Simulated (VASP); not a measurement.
## Hf: single point with PBEsol

Hf:

```
Hf
1.0
    -1.67250    1.67250    1.67250
     1.67250   -1.67250    1.67250
     1.67250    1.67250   -1.67250
Hf
1
Direct
  0.00000 0.00000 0.00000
```

This isn't the form of Hf at room conditions, which is hcp.

```
Program             : VASP 6.6.1
Task                : single point
Functional          : PBEsol
Potentials or basis : VASP PAW PBE potentials, release 64 (Hf_pv)
Cutoff              : 500 eV
k mesh              : 18 × 18 × 18
Occupations         : gaussian, width 0.05 eV
Spin                : no spin polarisation
```

The pressure is 16.1 GPa. The band gap on the k mesh is zero (bands 5 and 6 overlap by 2.48 eV).

Levels at points of the mesh, in eV from the Fermi level:
| k point | band 1 | band 2 | band 3 | band 4 | band 5 | band 6 | band 7 | band 8 | band 9 | band 10 |
| --- | --- | --- | --- | --- | --- | --- | --- | --- | --- | --- |
| (0.00, 0.00, 0.00) | -29.04 | -29.04 | -29.04 | -7.55 | 1.66 | 1.66 | 1.66 | 5.00 | 5.00 | 13.92 |
| (0.50, 0.00, 0.00) | -30.51 | -29.51 | -29.06 | -3.95 | -0.84 | 1.99 | 4.95 | 6.15 | 9.37 | 11.41 |
| (0.50, 0.50, 0.50) | -30.04 | -30.04 | -30.04 | -3.41 | -3.41 | 8.26 | 8.26 | 8.26 | 8.87 | 8.87 |

Run time: 18 s on 1 thread of Intel Xeon 8481C, with other jobs on the host, peak memory 0.17 GiB.

Caveat: the cell stands under pressure; the PAW data sets were made with another functional, which shifts forces and pressure a little; spin-orbit coupling is left out, which moves the levels of the heavy elements.
